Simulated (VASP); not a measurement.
Wanted: the native input for a VASP 6.6.1 run.

* Task: single point
* Functional: PBE
* Potentials or basis: VASP PAW PBE potentials, release 64 (Ta_pv, O)
* Cutoff: 520 eV
* k mesh: 18 × 18 × 1
* Occupations: gaussian, width 0.1 eV
* Spin: no spin polarisation
* Dipole correction: yes
* Further INCAR settings: ALGO = Normal; EDIFF = 1e-06; NBANDS = 21; NELMDL = -8

The structure of Ta2O lies in POSCAR:

```
Ta2O
1.0
    2.8516272190      0.0000000000      0.0000000000
   -1.4258136095      2.4695816138      0.0000000000
    0.0000000000      0.0000000000     29.2182400000
Ta O
2 1
Direct
    0.0000000000      0.0000000000      0.3451306712
    0.0000000000      0.0000000000      0.2366976661
    0.6666666667      0.3333333333      0.2909141687
```

The cell was generated, and may not be a known phase.

One way to write it, as run:

INCAR

```
SYSTEM = Ta2O
PREC     = Accurate       ! precision mode
ENCUT    = 520            ! plane-wave cutoff, eV
EDIFF    = 1E-6           ! SCF threshold, eV
ISMEAR   = 0              ! smearing method
SIGMA    = 0.1            ! smearing width, eV
LREAL    = .False.        ! projectors in reciprocal space
LASPH    = .True.         ! aspherical terms in the spheres
NELM     = 120            ! most SCF steps
ALGO     = Normal         ! electronic algorithm
ISIF     = 2              ! what is computed and relaxed
LWAVE    = .False.        ! write WAVECAR
LCHARG   = .False.        ! write CHGCAR
LDIPOL   = .True.       
IDIPOL   = 3            
DIPOL    = 0.5 0.5 0.291
GGA      = PE             ! functional
NBANDS   = 21             ! bands
GGA_COMPAT= .False.      
NELMDL   = -8
```

KPOINTS

```
Automatic mesh
0
Gamma
  18 18 1
  0 0 0
```

Potentials or basis: VASP PAW PBE potentials, release 64 (Ta_pv, O).

Run with:

```console
$ cat potpaw_PBE.64/Ta_pv/POTCAR potpaw_PBE.64/O/POTCAR > POTCAR
$ mpirun -np 1 vasp_std > vasp.out
```

It gave:

The largest force is 0.053 eV/Å. The band gap on the k mesh is zero (bands 14 and 15 overlap by 0.32 eV).

Caveat: spin-orbit coupling is left out, which moves the levels of the heavy elements.

It took 4.2 min on 1 thread of Intel Xeon 8481C, with other jobs on the host, peak memory 0.44 GiB.
